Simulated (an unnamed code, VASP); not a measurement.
## SiO2 in VASP and in the unnamed code

```
Si O
1.0
     4.18650    0.00000    0.00000
     0.00000    4.18650    0.00000
     0.00000    0.00000    2.66840
Si O
2 4
Direct
  0.00000 0.00000 0.00000
  0.50000 0.50000 0.50000
  0.30590 0.30590 0.00000
  0.19410 0.80590 0.50000
  0.69410 0.69410 0.00000
  0.80590 0.19410 0.50000
```

Alike in both runs: task single point; functional LDA; k mesh 4 × 4 × 6; occupations gaussian, width 0.1 eV; no spin polarisation.

|  | VASP | unnamed code |
| --- | --- | --- |
| version | VASP 6.6.1 | unnamed code |
| potentials or method | VASP PAW LDA potentials, release 64 (Si, O), cutoff 520 eV | scalar-relativistic, plane waves, PAW |
| valence electrons in the cell | 32 | 32 |

VASP gave:

```
gap on the k mesh at the Fermi level (eV)                     : 5.53
least direct gap on the mesh (eV)                             : 5.53
pressure (GPa)                                                : -4.4
traceless stress, the component that is largest in VASP (GPa) : 1.25
rms of the force components (eV/Å)                            : 0.022
```

Q: Which values does the unnamed code return?

A: gap on the k mesh at the Fermi level (eV): 5.52; least direct gap on the mesh (eV): 5.52; pressure (GPa): -5.4; traceless stress, the component that is largest in VASP (GPa): 0.60; rms of the force components (eV/Å): 0.039.

LDA's correlation is that of Perdew and Zunger in VASP and of Perdew and Wang (1992) in the unnamed code. Atom by atom the forces differ by 0.017 eV/Å (rms over components).

Cost of the runs:

|  | VASP | unnamed code |
| --- | --- | --- |
| wall time | not given | 0.63 s |
| run on | 1 core | 4 threads |
| processor | AMD EPYC 9R45 (Zen 5) | Arm Neoverse V1 |
| launch command | `mpirun -np 1 vasp_std > vasp.out` | `dft run input.yaml --threads 4 --pin off --max-ram 12288MiB --backend cpu --events-out ev --progress --plain --runs-dir out` |

Each time is that of a single run on a host shared with other jobs, which can slow it. A run may also have computed things that aren't shown. The unnamed code was a development build.
